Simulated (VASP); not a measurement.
## BeS: single point with PBE

BeS:

```
Be S
1.0
     0.00000    2.43431    2.43431
     2.43431    0.00000    2.43431
     2.43431    2.43431    0.00000
Be S
1 1
Direct
  0.00000 0.00000 0.00000
  0.25000 0.25000 0.25000
```

```json
{"Program": "VASP 6.6.1", "Task": "single point", "Functional": "PBE", "Potentials or basis": "VASP PAW PBE potentials, release 64 (Be, S)", "Cutoff": "600 eV", "k mesh": "6 × 6 × 6", "Occupations": "fermi-dirac, width 0.5 eV", "Spin": "no spin polarisation"}
```

```
Pressure               : 0.5 GPa
Band gap on the k mesh : 3.14 eV (least direct gap 5.68 eV)
```

Levels at points of the mesh, in eV from the valence-band top:
```
           k point  band 1  band 2  band 3  band 4  band 5  band 6  band 7  band 8
(0.00, 0.00, 0.00)  -13.62    0.00    0.00    0.00    5.68    5.68    5.68    5.79
(0.50, 0.00, 0.00)  -12.04   -5.71   -1.02   -1.02    5.44    6.57    6.57   11.15
(0.50, 0.50, 0.00)  -11.51   -4.96   -2.60   -2.60    3.14    4.93   12.69   12.69
```

It took 14 s on 1 thread of Intel Xeon 8259CL, with other jobs on the host, peak memory 0.14 GiB.

Caveat: so wide a smearing shifts energies and pressures. A k mesh can miss the band edges.
